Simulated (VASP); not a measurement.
Write the native input for VASP 6.6.1 that does the following.

| Item | Value |
| --- | --- |
| Task | single point |
| Functional | PBE |
| Potentials or basis | VASP PAW PBE potentials, release 64 (Dy_3, Be), 4f in core |
| Cutoff | 600 eV |
| k mesh | 10 × 10 × 10 |
| Occupations | gaussian, width 0.1 eV |
| Spin | no spin polarisation |
| Dipole correction | no |
| Further INCAR settings | ALGO = Normal; EDIFF = 1e-06; NBANDS = 19 |

The structure of DyBe lies in POSCAR:

```
DyBe
1.0
    2.3093009624     -4.0035473215      0.0000000000
    2.3093009624      4.0035473215      0.0000000000
    0.0000000000      0.0000000000      3.9515159360
Dy Be
2 2
Direct
    0.1665959074      0.8334040926      0.7500000000
    0.8334040926      0.1665959074      0.2500000000
    0.4997305245      0.5002694755      0.7500000000
    0.5002694755      0.4997305245      0.2500000000
```

One way to write it, as run:

INCAR

```
ALGO     = Normal         # electronic algorithm
EDIFF    = 1E-6           # SCF threshold, eV
ENCUT    = 600            # plane-wave cutoff, eV
GGA      = PE             # functional
GGA_COMPAT= False        
ISIF     = 2              # what is computed and relaxed
ISMEAR   = 0              # smearing method
LASPH    = True           # aspherical terms in the spheres
LCHARG   = True           # write CHGCAR
LELF     = True           # ELF
LMAXMIX  = 6              # l up to which the mixer works
LREAL    = False          # projectors in reciprocal space
LVHAR    = True         
LWAVE    = False          # write WAVECAR
NBANDS   = 19             # bands
NELM     = 200            # most SCF steps
PREC     = Accurate       # precision mode
SIGMA    = 0.1            # smearing width, eV
```

KPOINTS

```
k-points
0
Gamma
  10 10 10
```

Potentials or basis: VASP PAW PBE potentials, release 64 (Dy_3, Be), 4f in core.

Run with:

```bash
$ cat potpaw_PBE.64/Dy_3/POTCAR potpaw_PBE.64/Be/POTCAR > POTCAR
$ mpirun -np 1 vasp_std > vasp.out
```

It gave:

```yaml
Pressure: 4.6 GPa
Band_gap_on_the_k_mesh: zero (bands 11 and 12 overlap by 1.78 eV)
```

Caveat: the cell stands under pressure; spin-orbit coupling is left out, which moves the levels of the heavy elements; the 4f electrons are frozen in the core, so they carry no moment and show no levels.

It took 2.3 min on 1 thread of Intel(R) Xeon(R) 6975P-C (Granite Rapids) (shared host), peak memory 0.43 GiB.
